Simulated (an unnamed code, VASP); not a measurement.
# Two plane-wave programs on Fe

File INCAR:

```
SYSTEM = Fe
  PREC = Accurate
  ENCUT = 690
  EDIFF = 1E-6
  ISMEAR = -1
  SIGMA = 0.1
  LREAL = .False.
  LASPH = .True.
  NELM = 200
  ALGO = Normal
  ISIF = 2
  LWAVE = .False.
  LCHARG = .False.
  ISPIN = 2
  MAGMOM = 0 4
  LORBIT = 11
  LMAXMIX = 4
  LDAU = .True.
  LDAUTYPE = 2
  LDAUL = 2
  LDAUU = 3.3
  LDAUJ = 0
  LDAUPRINT = 1
  GGA = PE
  NBANDS = 27
  GGA_COMPAT = .False.
```

File KPOINTS:

```
Automatic mesh
0
Gamma
  12 6 12
  0 0 0
```

POSCAR

```
Fe
1.0
   -1.4550000000      1.4550000000      1.4550000000
    2.9100000000     -2.9100000000      2.9100000000
    1.4550000000      1.4550000000     -1.4550000000
Fe
2
Direct
    0.0000000000      0.0000000000      0.0000000000
    0.0000000000      0.5000000000      0.0000000000
```

Input for the unnamed code:

```yaml
crystal:
  lattice:
    - [-1.455, 1.455, 1.455]
    - [2.91, -2.91, 2.91]
    - [1.455, 1.455, -1.455]
  atoms:
    - { symbol: Fe, position: [0.0, 0.0, 0.0] }
    - { symbol: Fe, position: [0.0, 0.5, 0.0], spin: 4.0 }
magnetization:
  spin_polarized: true
hamiltonian:
  xc: pbe
  pseudopotentials: { kind: paw }
  hubbard: { sites: [{ species: Fe, l: d, u_eff: 3.3 }] }
basis:
  ecutwfc: 420
kpoints:
  mp_grid: { grid: [12, 6, 12] }
scf:
  occupations: { method: fermi_dirac, width: 0.1 }
  lower_state_search: "off"
output:
  forces: true
  stress: true
  write_density: true
  write_potential: true
  elf: true
  volumetric_format: npy
```

Alike in both runs: task single point; functional PBE; k mesh 12 × 6 × 12; occupations fermi-dirac, width 0.1 eV; collinear spin; Hubbard terms Fe d U = 3.3 eV.

|  | VASP | unnamed code |
| --- | --- | --- |
| version | VASP 6.6.1 | unnamed code |
| potentials or method | VASP PAW PBE potentials, release 64 (Fe_sv) | PAW, plane waves, scalar-relativistic |
| plane-wave cutoff (eV) | 690 | 420 |
| valence electrons in the cell | 32 | 32 |

The unnamed code gave:

| Quantity | Value |
| --- | --- |
| pressure (GPa) | 8.1 |
| traceless stress, the component that is largest in VASP (GPa) | -2.36 |
| net moment per atom (μB) | 2.81 |
| size of the moment on the site where the two differ most (μB) | 2.82 |

Q: Estimate VASP's values.

A: Pressure (GPa): 3.7; traceless stress, the component that is largest in VASP (GPa): -0.01; net moment per atom (μB): 2.83; size of the moment on the site where the two differ most (μB): 2.99.

Site moments also hang on the region over which each program counts them. The programs project onto different local orbitals, so the same U acts differently, and such runs can settle in different states. The unnamed code's warnings: filled band counts differ across k points.

Run times:

- unnamed code: 22 s of wall time on 2 threads of an Arm Neoverse V1, started by `dft run input.yaml --threads 2 --pin off --max-ram 5120MiB --backend cpu --events-out ev --progress --plain --runs-dir out`.

Each run was timed once on a shared host, so it is rough. A time includes anything else that the run computed. The unnamed code was a development build. These times show the scale of the cost.
